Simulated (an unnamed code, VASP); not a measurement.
**Two plane-wave programs on BaF2**

Contents of INCAR:

```
SYSTEM = BaF2
ALGO     = Normal         ! electronic algorithm
EDIFF    = 1E-6           ! SCF threshold, eV
ENCUT    = 1350           ! plane-wave cutoff, eV
GGA      = PE             ! functional
GGA_COMPAT= .FALSE.      
ISIF     = 2              ! what is computed and relaxed
ISMEAR   = 0              ! smearing method
LASPH    = .TRUE.         ! aspherical terms in the spheres
LCHARG   = .FALSE.        ! write CHGCAR
LREAL    = .FALSE.        ! projectors in reciprocal space
LWAVE    = .FALSE.        ! write WAVECAR
NBANDS   = 19             ! bands
NELM     = 120            ! most SCF steps
PREC     = Accurate       ! precision mode
SIGMA    = 0.1            ! smearing width, eV
```

The input KPOINTS:

```
k-points
0
G
  6 6 6
  0 0 0
```

Contents of POSCAR:

```
BaF2
1.0
    0.0000000000      2.9928089097      2.9928089097
    2.9928089097      0.0000000000      2.9928089097
    2.9928089097      2.9928089097      0.0000000000
Ba F
1 2
Direct
    0.0000000000      0.0000000000      0.0000000000
    0.2500000000      0.2500000000      0.2500000000
    0.7500000000      0.7500000000      0.7500000000
```

Input for the unnamed code:

```yaml
crystal:
  lattice:
    - [0.0, 2.9928089097, 2.9928089097]
    - [2.9928089097, 0.0, 2.9928089097]
    - [2.9928089097, 2.9928089097, 0.0]
  atoms:
    - { symbol: Ba, position: [0.0, 0.0, 0.0] }
    - { symbol: F, position: [0.25, 0.25, 0.25] }
    - { symbol: F, position: [0.75, 0.75, 0.75] }
basis:
  ecutwfc: 420
kpoints:
  mp_grid: { grid: [6, 6, 6] }
hamiltonian:
  xc: pbe
scf:
  occupations: { method: gaussian, width: 0.1 }
output:
  forces: true
  stress: true
  eigenvalues: true
```

Alike in both runs: task single point; functional PBE; k mesh 6 × 6 × 6; occupations gaussian, width 0.1 eV; no spin polarisation.

```csv
,VASP,unnamed code
version,VASP 6.6.1,unnamed code
potentials or method,"VASP PAW PBE potentials, release 64 (Ba_sv, F_h)","scalar-relativistic, plane waves, PAW"
plane-wave cutoff (eV),1350,420
valence electrons in the cell,24,24
```

```tsv
	VASP	unnamed code	unnamed code less VASP
gap on the k mesh at the Fermi level (eV)	7.26	7.33	+0.076
least direct gap on the mesh (eV)	7.37	7.48	+0.101
pressure (GPa)	11.0	9.4	-1.61
```

The functional is the same, so the differences come from potentials, cutoffs and numerics.

Spin-orbit coupling is off throughout.

How long it took:

|  | unnamed code | VASP |
| --- | --- | --- |
| wall time | 2 s | not given |
| run on | 1 thread | 1 core |
| processor | not recorded | AMD EPYC 7R13 (Zen 3) |
| launch command | `dft run input.yaml --threads 1 --pin off --max-ram 1331MiB --backend cpu --events-out ev --progress --plain --runs-dir out` | `mpirun -np 1 vasp_std > vasp.out` |

Each time is that of a single run on a host shared with other jobs, which can slow it. A time includes anything else that the run computed. The unnamed code was a development build.
